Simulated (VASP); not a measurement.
# CdF2 (Fm-3m) in VASP: notebook

The runs below take CdF2 through relaxation of the atoms, with r2SCAN.

Everything below comes from runs of VASP 6.6.1. Logs are shortened: lines on timing, memory, paths and dates and some standing lists are left out, and cuts for length are marked.

### 1 The cell of the first run

The structure is cubic, space group Fm-3m (No. 225). The conventional cell has a = 5.391 Å, b = 5.391 Å, c = 5.391 Å, α = 90.00°, β = 90.00°, γ = 90.00°. Within 3.1 Å of Cd (site symmetry m-3m) lie 8 F at 2.33 Å. F (site symmetry -43m) has 4 Cd at 2.33 Å and 6 F at 2.70 Å within 3.1 Å.

### 2 Relaxation of the atoms, r2SCAN

Contents of POSCAR:

```
CdF2
1.0
    0.0000000000      2.6955961400      2.6955961400
    2.6955961400      0.0000000000      2.6955961400
    2.6955961400      2.6955961400      0.0000000000
Cd F
1 2
Direct
    0.0000000000      0.0000000000      0.0000000000
    0.2500000000      0.2500000000      0.2500000000
    0.7500000000      0.7500000000      0.7500000000
```

Contents of INCAR.step1:

```
SYSTEM = CdF2
ALGO     = Normal         ! electronic algorithm
EDIFF    = 1E-4           ! SCF threshold, eV
ENCUT    = 520            ! plane-wave cutoff, eV
GGA      = PE             ! functional
ISMEAR   = -1             ! smearing method
LASPH    = .TRUE.         ! aspherical terms in the spheres
LCHARG   = .FALSE.        ! write CHGCAR
LREAL    = .FALSE.        ! projectors in reciprocal space
LWAVE    = .TRUE.         ! write WAVECAR
NELM     = 60             ! most SCF steps
PREC     = Accurate       ! precision mode
SIGMA    = 0.02           ! smearing width, eV
```

Contents of INCAR.step2:

```
SYSTEM = CdF2
ALGO     = Normal         ! electronic algorithm
EDIFF    = 1E-6           ! SCF threshold, eV
EDIFFG   = -0.01          ! ionic threshold
ENCUT    = 520            ! plane-wave cutoff, eV
IBRION   = 2              ! ionic algorithm
ISIF     = 2              ! what is computed and relaxed
ISMEAR   = -1             ! smearing method
ISTART   = 1            
LASPH    = .TRUE.         ! aspherical terms in the spheres
LCHARG   = .FALSE.        ! write CHGCAR
LMIXTAU  = .TRUE.       
LREAL    = .FALSE.        ! projectors in reciprocal space
LWAVE    = .FALSE.        ! write WAVECAR
METAGGA  = R2SCAN         ! meta-GGA
NELM     = 60             ! most SCF steps
NSW      = 50             ! ionic steps
PREC     = Accurate       ! precision mode
SIGMA    = 0.02           ! smearing width, eV
```

Contents of KPOINTS:

```
k-points
0
G
  10 10 10
  0 0 0
```

Potentials or basis: VASP PAW PBE potentials, release 64 (Cd, F).

The run is started by

```sh
cat potpaw_PBE.64/Cd/POTCAR potpaw_PBE.64/F/POTCAR > POTCAR
cp INCAR.step1 INCAR
mpirun -np 1 vasp_std > vasp.out
cp INCAR.step2 INCAR
mpirun -np 1 vasp_std > vasp.out
```

OUTCAR:

```text
SYSTEM = CdF2
   EDIFF = 1E-6
   EDIFFG = -0.01
   ENCUT = 520
   IBRION = 2
   ISIF = 2
   ISMEAR = -1
   ISTART = 1
   LASPH = .TRUE.
   LREAL = .FALSE.
   METAGGA = R2SCAN
   NELM = 60
   NSW = 50
   PREC = Accurate

 ion  position               nearest neighbor table
   1  0.000  0.000  0.000-   3 2.33   3 2.33   2 2.33   3 2.33   2 2.33   2 2.33   3 2.33   2 2.33

   2  0.250  0.250  0.250-   1 2.33   1 2.33   1 2.33   1 2.33
   3  0.750  0.750  0.750-   1 2.33   1 2.33   1 2.33   1 2.33

  LATTYP: Found a face centered cubic cell.
 ALAT       =     5.3911922800

  Lattice vectors:

 A1 = (   0.0000000000,   2.6955961400,   2.6955961400)
 A2 = (   2.6955961400,   0.0000000000,   2.6955961400)
 A3 = (   2.6955961400,   2.6955961400,   0.0000000000)

Analysis of symmetry for initial positions (statically):
=====================================================================
 Subroutine PRICEL returns:
 Original cell was already a primitive cell.

 Routine SETGRP: Setting up the symmetry group for a
 face centered cubic supercell.

 Subroutine GETGRP returns: Found 48 space group operations
 (whereof 48 operations were pure point group operations)
 out of a pool of 48 trial point group operations.

The static configuration has the point symmetry O_h .

Analysis of symmetry for dynamics (positions and initial velocities):
=====================================================================
 Subroutine PRICEL returns:
 Original cell was already a primitive cell.

 Routine SETGRP: Setting up the symmetry group for a
 face centered cubic supercell.

 Subroutine GETGRP returns: Found 48 space group operations
 (whereof 48 operations were pure point group operations)
 out of a pool of 48 trial point group operations.

The dynamic configuration has the point symmetry O_h .

 Subroutine INISYM returns: Found 48 space group operations
 (whereof 48 operations are pure point group operations),
 and found     1 'primitive' translations

----------------------------------------------------------------------------------------

                                     Primitive cell

  volume of cell :      39.1737

  direct lattice vectors                    reciprocal lattice vectors
     0.000000000  2.695596140  2.695596140    -0.185487727  0.185487727  0.185487727
     2.695596140  0.000000000  2.695596140     0.185487727 -0.185487727  0.185487727
     2.695596140  2.695596140  0.000000000     0.185487727  0.185487727 -0.185487727

  length of vectors
     3.812148620  3.812148620  3.812148620     0.321274167  0.321274167  0.321274167

[... 85 lines left out ...]
   NSW    =     50    number of steps for IOM
   IBRION =      2    ionic relax: 0-MD 1-quasi-New 2-CG
   NFREE  =      1    steps in history (QN), initial steepest desc. (CG)
   ISIF   =      2    stress and relaxation
   ISYM   =      2    0-nonsym 1-usesym 2-fastsym
   POTIM  = 0.5000    time-step for ionic-motion
   TEBEG  =    0.0;   TEEND  =   0.0 temperature during run
   PSTRESS=    0.0 pullay stress
   NELECT =      26.0000    total number of electrons
   NUPDOWN=      -1.0000    fix difference up-down
   EMIN   =  10.00;   EMAX   =-10.00  energy-range for DOS
   EFERMI =   0.00;   METHOD = LEGACY
   ISMEAR =    -1;   SIGMA  =   0.02  broadening in eV -4-tet -1-fermi 0-gaus
   EFERMI_NEDOS =   21; number of points for ismear=-14 and -15
   IALGO  =     38    algorithm
   IMIX   =      4    mixing-type and parameters
     AMIX     =   0.40;   BMIX     =  1.00
     AMIX_MAG =   1.60;   BMIX_MAG =  1.00
  volume/ion in A,a.u.               =      13.06        88.12
  Fermi-wavevector in a.u.,A,eV,Ry     =   1.428021  2.698568 27.745581  2.039243
  Thomas-Fermi vector in A             =   2.548127
   LORBIT       =      0    0 simple, 1 ext, 2 COOP (PROOUT), +10 PAW based schemes
   METAGGA = R2SCAN    functional components
   LHFCALC =     F    Hartree Fock is set to
   AEXX    =    0.0000 exact exchange contribution
   IVDW    =     0    specifies the selected vdW correction
   LEPSILON=     F    determine dielectric tensor
   LRPA    =     F    only Hartree local field effects (RPA)
 conjugate gradient relaxation of ions
 non-spin polarized calculation
  energy-cutoff  :      520.00
  volume of cell :       39.17
 maximum number of plane-waves:      1073
   NGX = 15   NGY = 15   NGZ = 15

 number of electron      25.9999988 magnetization

 Free energy of the ion-electron system (eV)
  ---------------------------------------------------
  ext. energy  EPLUGINS =         0.00000000
  ---------------------------------------------------
  free energy    TOTEN  =       -33.71980686 eV

  energy without entropy =      -33.71980686  energy(sigma->0) =      -33.71980686

 E-fermi :  -1.4180     XC(G=0): -11.0378

 val. band max:       -1.8887292952   @ k =  -0.3000   0.5000   0.2000
 cond. band min:       1.8628636411   @ k =   0.0000   0.0000   0.0000
 fundamental gap:      3.7515929363
 Fermi energy:        -1.4179925578

 k-point     1 :       0.0000    0.0000    0.0000
  band No.  band energies     occupation
      1     -23.8107      2.00000
      2     -22.7492      2.00000
      3      -7.5050      2.00000
      4      -7.5049      2.00000
      5      -7.5049      2.00000
      6      -6.2747      2.00000
[... 457 lines left out ...]
      4      -6.8742      2.00000
      5      -6.7899      2.00000
      6      -6.2951      2.00000
[... 9 lines left out ...]
     16      12.2875      0.00000
     17      13.1592      0.00000

 [... further k-points ...]

------------------------ aborting loop because EDIFF is reached ----------------------------------------

  FORCE on cell =-STRESS in cart. coord.  units (eV):
  Direction    XX          YY          ZZ          XY          YZ          ZX
  --------------------------------------------------------------------------------------
  -------------------------------------------------------------------------------------
  Total        0.1974838      0.1974838      0.1974838     -0.0000000      0.0000000     -0.0000000
  in kB        8.0769553      8.0769553      8.0769553     -0.0000000      0.0000000     -0.0000000
  external PRESSURE =       8.0769553 kB  Pullay stress =       0.0000000 kB

 VOLUME and BASIS-vectors are now :
 -----------------------------------------------------------------------------
  energy-cutoff  :      520.00
  volume of cell :       39.17
      direct lattice vectors                 reciprocal lattice vectors
     0.000000000  2.695596140  2.695596140    -0.185487727  0.185487727  0.185487727
     2.695596140  0.000000000  2.695596140     0.185487727 -0.185487727  0.185487727
     2.695596140  2.695596140  0.000000000     0.185487727  0.185487727 -0.185487727

 POSITION                                       TOTAL-FORCE (eV/Angst)
 -----------------------------------------------------------------------------------
      0.00000      0.00000      0.00000         0.000000     -0.000000      0.000000
      1.34780      1.34780      1.34780        -0.000000     -0.000000     -0.000000
      4.04339      4.04339      4.04339         0.000000      0.000000      0.000000
 -----------------------------------------------------------------------------------
    total drift:                                0.000000      0.000000      0.000000

  FREE ENERGIE OF THE ION-ELECTRON SYSTEM (eV)
  ---------------------------------------------------
  free  energy   TOTEN  =       -33.7198068559 eV

  energy  without entropy=      -33.7198068559  energy(sigma->0) =      -33.71980686

 reached required accuracy - stopping structural energy minimisation
```

Wall time 82 s (1 thread of AMD EPYC 9R14 (Zen 4), shared host); peak memory 0.15 GiB.

What came out:

```yaml
Free_energy: -33.7198 eV
Pressure_after_relaxing: 0.8 GPa
Band_gap_on_the_k_mesh: 3.75 eV (least direct gap 4.25 eV)
```

Final structure:
```
Cd F
1.0
     0.00000    2.69560    2.69560
     2.69560    0.00000    2.69560
     2.69560    2.69560    0.00000
Cd F
1 2
Direct
  0.00000 0.00000 0.00000
  0.25000 0.25000 0.25000
  0.75000 0.75000 0.75000
```

Caveat: the relaxation stopped at its first step, so nothing moved; the PAW data sets were made with another functional, which shifts forces and pressure a little. A k mesh can miss the band edges.

### 3 Relaxation of the atoms, r2SCAN

This run uses another cell than the first one, of 13.32 Å³/atom.

Contents of POSCAR:

```
CdF2
1.0
    0.0000000000      2.7134482900      2.7134482900
    2.7134482900      0.0000000000      2.7134482900
    2.7134482900      2.7134482900      0.0000000000
Cd F
1 2
Direct
    0.0000000000      0.0000000000      0.0000000000
    0.2500000000      0.2500000000      0.2500000000
    0.7500000000      0.7500000000      0.7500000000
```

Contents of INCAR.step1:

```
ALGO = Normal ; EDIFF = 1E-4
ENCUT = 520 ; GGA = PE
ISMEAR = -1 ; LASPH = True
LCHARG = False ; LREAL = False
LWAVE = True ; NELM = 60
PREC = Accurate ; SIGMA = 0.02
```

Contents of INCAR.step2:

```
ALGO = Normal ; EDIFF = 1E-7
EDIFFG = -0.01 ; ENCUT = 520
IBRION = 2 ; ISIF = 2
ISMEAR = -1 ; ISTART = 1
LASPH = True ; LCHARG = False
LMIXTAU = True ; LREAL = False
LWAVE = False ; METAGGA = R2SCAN
NELM = 60 ; NSW = 50
PREC = Accurate ; SIGMA = 0.02
```

Contents of KPOINTS:

```
k-points
0
Gamma
  10 10 10
```

Potentials or basis: VASP PAW PBE potentials, release 64 (Cd, F).

The run is started by

```sh
cat potpaw_PBE.64/Cd/POTCAR potpaw_PBE.64/F/POTCAR > POTCAR
cp INCAR.step1 INCAR
mpirun -np 1 vasp_std > vasp.out
cp INCAR.step2 INCAR
mpirun -np 1 vasp_std > vasp.out
```

Run time: 1.9 min. Hardware: 1 thread of AMD EPYC 9R14 (Zen 4), shared host; peak memory 0.16 GiB.

The run converged. Its results:

- Free energy: -33.7196 eV
- Pressure after relaxing: -1.4 GPa
- Band gap on the k mesh: 3.68 eV (least direct gap 4.20 eV)

Final structure:
```
Cd F
1.0
     0.00000    2.71345    2.71345
     2.71345    0.00000    2.71345
     2.71345    2.71345    0.00000
Cd F
1 2
Direct
  0.00000 0.00000 0.00000
  0.25000 0.25000 0.25000
  0.75000 0.75000 0.75000
```

Levels at points of the mesh, in eV from the valence-band top:
```
           k point  band 10  band 11  band 12  band 13  band 14  band 15  band 16  band 17
(0.00, 0.00, 0.00)    -0.93    -0.52    -0.52    -0.52     3.68    13.51    13.51    13.51
(0.50, 0.00, 0.00)    -1.76    -1.76    -0.41    -0.41     7.82     9.63    15.40    15.40
(0.50, 0.50, 0.00)    -2.85    -0.46    -0.08    -0.08     8.70    10.43    12.14    15.11
```

Caveat: the relaxation stopped at its first step, so nothing moved; the PAW data sets were made with another functional, which shifts forces and pressure a little. A k mesh can miss the band edges.

### 4 Relaxation of the atoms, r2SCAN

This run uses another cell than the first one, of 13.84 Å³/atom.

Contents of POSCAR:

```
CdF2
1.0
    0.0000000000      2.7484643900      2.7484643900
    2.7484643900      0.0000000000      2.7484643900
    2.7484643900      2.7484643900      0.0000000000
Cd F
1 2
Direct
    0.0000000000      0.0000000000      0.0000000000
    0.2500000000      0.2500000000      0.2500000000
    0.7500000000      0.7500000000      0.7500000000
```

Contents of INCAR.step1:

```
SYSTEM = CdF2
PREC = Accurate
ENCUT = 520
ISMEAR = -1
SIGMA = 0.02
LREAL = .FALSE.
LASPH = .TRUE.
NELM = 60
GGA = PE
ALGO = Normal
EDIFF = 1E-4
LWAVE = .TRUE.
LCHARG = .FALSE.
```

Contents of INCAR.step2:

```
SYSTEM = CdF2
PREC = Accurate
ENCUT = 520
EDIFF = 1E-6
ISMEAR = -1
SIGMA = 0.02
LREAL = .FALSE.
LASPH = .TRUE.
NELM = 60
ALGO = Normal
ISIF = 2
LWAVE = .FALSE.
LCHARG = .FALSE.
METAGGA = R2SCAN
LMIXTAU = .TRUE.
IBRION = 2
NSW = 50
EDIFFG = -0.01
ISTART = 1
```

Contents of KPOINTS:

```
regular mesh
0
G
  10 10 10
  0 0 0
```

Potentials or basis: VASP PAW PBE potentials, release 64 (Cd, F).

The run is started by

```sh
cat potpaw_PBE.64/Cd/POTCAR potpaw_PBE.64/F/POTCAR > POTCAR
cp INCAR.step1 INCAR
mpirun -np 1 vasp_std > vasp.out
cp INCAR.step2 INCAR
mpirun -np 1 vasp_std > vasp.out
```

OUTCAR:

```text
SYSTEM = CdF2
   PREC = Accurate
   ENCUT = 520
   EDIFF = 1E-6
   ISMEAR = -1
   LREAL = .FALSE.
   LASPH = .TRUE.
   NELM = 60
   ISIF = 2
   METAGGA = R2SCAN
   IBRION = 2
   NSW = 50
   EDIFFG = -0.01
   ISTART = 1

 ion  position               nearest neighbor table
   1  0.000  0.000  0.000-   3 2.38   3 2.38   3 2.38   2 2.38   3 2.38   2 2.38   2 2.38   2 2.38

   2  0.250  0.250  0.250-   1 2.38   1 2.38   1 2.38   1 2.38
   3  0.750  0.750  0.750-   1 2.38   1 2.38   1 2.38   1 2.38

  LATTYP: Found a face centered cubic cell.
 ALAT       =     5.4969287800

  Lattice vectors:

 A1 = (   0.0000000000,   2.7484643900,   2.7484643900)
 A2 = (   2.7484643900,   0.0000000000,   2.7484643900)
 A3 = (   2.7484643900,   2.7484643900,   0.0000000000)

Analysis of symmetry for initial positions (statically):
=====================================================================
 Subroutine PRICEL returns:
 Original cell was already a primitive cell.

 Routine SETGRP: Setting up the symmetry group for a
 face centered cubic supercell.
[... 169 lines left out ...]

 E-fermi :  -1.7760     XC(G=0): -10.7026

 val. band max:       -2.3007059358   @ k =  -0.3000   0.5000   0.2000
 cond. band min:       1.2387633352   @ k =   0.0000   0.0000   0.0000
 fundamental gap:      3.5394692709
 Fermi energy:        -1.7760236169

 k-point     1 :       0.0000    0.0000    0.0000
  band No.  band energies     occupation
      1     -23.9187      2.00000
      2     -23.0026      2.00000
      3      -7.7711      2.00000
      4      -7.7711      2.00000
      5      -7.7711      2.00000
      6      -6.7896      2.00000
[... 457 lines left out ...]
      4      -7.2388      2.00000
      5      -7.1624      2.00000
      6      -6.7913      2.00000
[... 9 lines left out ...]
     16      11.4692      0.00000
     17      12.2395      0.00000

 [... further k-points ...]

------------------------ aborting loop because EDIFF is reached ----------------------------------------

  FORCE on cell =-STRESS in cart. coord.  units (eV):
  Direction    XX          YY          ZZ          XY          YZ          ZX
  --------------------------------------------------------------------------------------
  -------------------------------------------------------------------------------------
  Total       -1.3417450     -1.3417450     -1.3417450      0.0000000      0.0000000     -0.0000000
  in kB      -51.7702471    -51.7702471    -51.7702471      0.0000000      0.0000000     -0.0000000
  external PRESSURE =     -51.7702471 kB  Pullay stress =       0.0000000 kB

 VOLUME and BASIS-vectors are now :
 -----------------------------------------------------------------------------
  energy-cutoff  :      520.00
  volume of cell :       41.52
      direct lattice vectors                 reciprocal lattice vectors
     0.000000000  2.748464390  2.748464390    -0.181919766  0.181919766  0.181919766
     2.748464390  0.000000000  2.748464390     0.181919766 -0.181919766  0.181919766
     2.748464390  2.748464390  0.000000000     0.181919766  0.181919766 -0.181919766

 POSITION                                       TOTAL-FORCE (eV/Angst)
 -----------------------------------------------------------------------------------
      0.00000      0.00000      0.00000        -0.000000      0.000000     -0.000000
      1.37423      1.37423      1.37423         0.000000      0.000000     -0.000000
      4.12270      4.12270      4.12270        -0.000000     -0.000000      0.000000
 -----------------------------------------------------------------------------------
    total drift:                                0.000000     -0.000000      0.000000

  FREE ENERGIE OF THE ION-ELECTRON SYSTEM (eV)
  ---------------------------------------------------
  free  energy   TOTEN  =       -33.6898391596 eV

  energy  without entropy=      -33.6898391596  energy(sigma->0) =      -33.68983916

 reached required accuracy - stopping structural energy minimisation
```

OUTCAR.step1:

```text
SYSTEM = CdF2
   PREC = Accurate
   ENCUT = 520
   ISMEAR = -1
   LREAL = .FALSE.
   LASPH = .TRUE.
   NELM = 60
[... 704 lines left out ...]
      0.00000      0.00000      0.00000        -0.000000      0.000000     -0.000000
      1.37423      1.37423      1.37423         0.000000     -0.000000      0.000000
      4.12270      4.12270      4.12270        -0.000000      0.000000     -0.000000
 -----------------------------------------------------------------------------------
    total drift:                                0.000000     -0.000000      0.000000

  FREE ENERGIE OF THE ION-ELECTRON SYSTEM (eV)
  ---------------------------------------------------
  free  energy   TOTEN  =       -10.9062096157 eV

  energy  without entropy=      -10.9062096157  energy(sigma->0) =      -10.90620962
```

OSZICAR.step1:

```text
N       E                     dE             d eps       ncg     rms          rms(c)
DAV:   1     0.206122459506E+03    0.20612E+03   -0.15784E+04  1606   0.155E+03
DAV:   2    -0.379487508954E+01   -0.20992E+03   -0.20376E+03  1873   0.384E+02
DAV:   3    -0.126601946685E+02   -0.88653E+01   -0.88509E+01  1730   0.891E+01
DAV:   4    -0.127028522896E+02   -0.42658E-01   -0.42653E-01  1841   0.626E+00
DAV:   5    -0.127030117584E+02   -0.15947E-03   -0.15947E-03  1748   0.334E-01    0.956E+00
DAV:   6    -0.108825194336E+02    0.18205E+01   -0.54999E+00  2074   0.462E+01    0.673E+00
DAV:   7    -0.109259334962E+02   -0.43414E-01   -0.92941E-01  1605   0.101E+01    0.387E+00
DAV:   8    -0.109158724883E+02    0.10061E-01   -0.18408E-01  1738   0.420E+00    0.777E-01
DAV:   9    -0.109055451521E+02    0.10327E-01   -0.45755E-02  1911   0.252E+00    0.104E-01
DAV:  10    -0.109060789090E+02   -0.53376E-03   -0.33616E-03  1621   0.768E-01    0.126E-01
DAV:  11    -0.109061797156E+02   -0.10081E-03   -0.24178E-04  1368   0.192E-01    0.501E-02
DAV:  12    -0.109062096157E+02   -0.29900E-04   -0.95268E-05  1250   0.897E-02
   1 F= -.10906210E+02 E0= -.10906210E+02  d E =-.198485E-11
```

Run time: 3 min. Hardware: 1 thread of Oxide Virtual Turin-like, shared host; peak memory 0.16 GiB.

Results:

- Free energy: -33.6898 eV
- Pressure after relaxing: -5.2 GPa
- Band gap on the k mesh: 3.54 eV (least direct gap 4.11 eV)

Final structure:
```
Cd F
1.0
     0.00000    2.74846    2.74846
     2.74846    0.00000    2.74846
     2.74846    2.74846    0.00000
Cd F
1 2
Direct
  0.00000 0.00000 0.00000
  0.25000 0.25000 0.25000
  0.75000 0.75000 0.75000
```

Caveat: the relaxation stopped at its first step, so nothing moved; the PAW data sets were made with another functional, which shifts forces and pressure a little. r2SCAN opens gaps a little over a GGA but as a rule still falls short of measured ones.

### 5 The runs side by side

| cell | gap on the mesh (eV) | pressure (GPa) |
| --- | --- | --- |
| atoms relaxed from a = 3.812 Å, angles 60.0°, 3 atoms | 3.75 | 0.8 |
| atoms relaxed from a = 3.837 Å, angles 60.0°, 3 atoms | 3.68 | -1.4 |
| atoms relaxed from a = 3.887 Å, angles 60.0°, 3 atoms | 3.54 | -5.2 |

Alike in all rows: task relaxation of the atoms; level r2SCAN; potentials or basis VASP PAW PBE potentials, release 64 (Cd, F); no spin polarisation; k mesh 10 × 10 × 10; cutoff (eV) 520; smearing fermi-dirac 0.02 eV.

Caveats: the relaxation stopped at its first step, so nothing moved; the PAW data sets were made with another functional, which shifts forces and pressure a little.

Absolute energies hang on the potentials; compare differences alone.
